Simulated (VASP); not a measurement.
Write the native input for VASP 6.6.1 that does the following.

```
Task                   : single point
Functional             : PBE
Potentials or basis    : VASP PAW PBE potentials, release 64 (Li_sv, Sb)
Cutoff                 : 750 eV
k mesh                 : 4 × 4 × 4
Occupations            : fermi-dirac, width 0.01 eV
Spin                   : no spin polarisation
Dipole correction      : no
Further INCAR settings : ALGO = Normal; EDIFF = 1e-06; NBANDS = 17
```

The structure of LiSb3 lies in POSCAR:

```
LiSb3
1.0
    0.0000000000      3.7150000000      3.7150000000
    3.7150000000      0.0000000000      3.7150000000
    3.7150000000      3.7150000000      0.0000000000
Li Sb
1 3
Direct
    0.0000000000      0.0000000000      0.0000000000
    0.5000000000      0.5000000000      0.5000000000
    0.2500000000      0.2500000000      0.2500000000
    0.7500000000      0.7500000000      0.7500000000
```

These files were run (other wordings do the same):

INCAR

```
PREC = Accurate
ENCUT = 750
EDIFF = 1E-6
ISMEAR = -1
SIGMA = 0.01
LREAL = F
LASPH = T
NELM = 120
ALGO = Normal
ISIF = 2
LWAVE = F
LCHARG = T
GGA = PE
LELF = T
LVHAR = T
NBANDS = 17
GGA_COMPAT = F
```

KPOINTS

```
Automatic mesh
0
Gamma
  4 4 4
```

Potentials or basis: VASP PAW PBE potentials, release 64 (Li_sv, Sb).

Command:

```bash
$ cat potpaw_PBE.64/Li_sv/POTCAR potpaw_PBE.64/Sb/POTCAR > POTCAR
$ mpirun -np 1 vasp_std > vasp.out
```

Results of the run:

| Property | Result |
| --- | --- |
| Pressure | 0.0 GPa |
| Band gap on the k mesh | zero (bands 9 and 10 overlap by 3.55 eV) |

Caveat: the k points lie up to 0.37 Å⁻¹ apart, too coarse for converged energies and pressures of a metal; spin-orbit coupling is left out, which moves the levels of the heavy elements.

It took 19 s on 1 thread of Intel Xeon 8481C, with other jobs on the host, peak memory 0.32 GiB.
